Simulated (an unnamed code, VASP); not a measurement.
Si in VASP and in the unnamed code

INCAR

```
PREC = Accurate
ENCUT = 520
EDIFF = 1E-7
ISMEAR = -1
SIGMA = 0.05
LREAL = F
LASPH = T
NELM = 60
ALGO = Normal
ISIF = 2
LWAVE = F
LCHARG = F
NBANDS = 11
```

File KPOINTS:

```
regular mesh
0
Gamma
  16 16 16
```

The input POSCAR:

```
Si
1.0
   -2.2960200000      2.4158700000      1.2750000000
    2.2960200000     -2.4158700000      1.2750000000
    2.2960200000      2.4158700000     -1.2750000000
Si
2
Direct
    0.8070000000      0.5570000000      0.2500000000
    0.1930000000      0.4430000000      0.7500000000
```

Input for the unnamed code:

```yaml
crystal:
  lattice:
    - [-2.29602, 2.41587, 1.275]
    - [2.29602, -2.41587, 1.275]
    - [2.29602, 2.41587, -1.275]
  atoms:
    - { symbol: Si, position: [0.807, 0.557, 0.25] }
    - { symbol: Si, position: [0.193, 0.443, 0.75] }
kpoints:
  mp_grid: { grid: [16, 16, 16] }
  band_path:
    path:
      - [0.0, 0.0, 0.0]
      - [0.5, -0.5, 0.5]
      - [0.4758105458, -0.4758105458, 0.5241894542]
      - [-0.4758105458, 0.4758105458, 0.4758105458]
      - [0.0, 0.0, 0.0]
      - [0.3196327034, 0.3196327034, -0.3196327034]
      - [0.6803672966, -0.3196327034, 0.3196327034]
      - [0.5, -0.5, 0.5]
      - [0.0, 0.0, 0.0]
    npoints: 5
scf:
  occupations: { method: fermi_dirac, width: 0.05 }
hamiltonian:
  xc: lda
  pseudopotentials: { kind: all_electron, lapw: { basis_error: 0.0005 } }
output:
  forces: true
  stress: true
  eigenvalues: true
```

Change from the starting cell: equal xx and yy strain of +2 %.

Alike in both runs: task single point; functional LDA; k mesh 16 × 16 × 16; occupations fermi-dirac, width 0.05 eV; no spin polarisation.

|  | VASP | unnamed code |
| --- | --- | --- |
| version | VASP 6.6.1 | unnamed code |
| potentials or method | VASP PAW LDA potentials, release 64 (Si), cutoff 520 eV | all-electron LAPW, scalar-relativistic |

VASP gave:

```
pressure (GPa)                                                : 4.9
traceless stress, the component that is largest in VASP (GPa) : 1.03
rms of the force components (eV/Å)                            : 0.025
```

Q: Estimate the unnamed code's values.

A: Pressure (GPa): 4.8; traceless stress, the component that is largest in VASP (GPa): 1.04; rms of the force components (eV/Å): 0.025.

LDA's correlation is that of Perdew and Zunger in VASP and of Perdew and Wang (1992) in the unnamed code. Atom by atom the forces differ by 0.000 eV/Å (rms over components). The unnamed code ran all-electron here, and VASP with PAW potentials.

Time and hardware:

|  | VASP | unnamed code |
| --- | --- | --- |
| wall time | not given | 25 s |
| run on | 1 core | 1 thread |
| processor | AMD EPYC 7R13 (Zen 3) | Intel Xeon 6975P-C (Granite Rapids) |
| launch command | `mpirun -np 1 vasp_std > vasp.out` | `dft run input.yaml --threads 1 --pin off --max-ram 3072MiB --backend cpu --events-out ev --progress --plain --runs-dir out` |

Each time is that of a single run on a host shared with other jobs, which can slow it. A run may also have computed things that aren't shown. The unnamed code was a development build. These times show the scale of the cost.
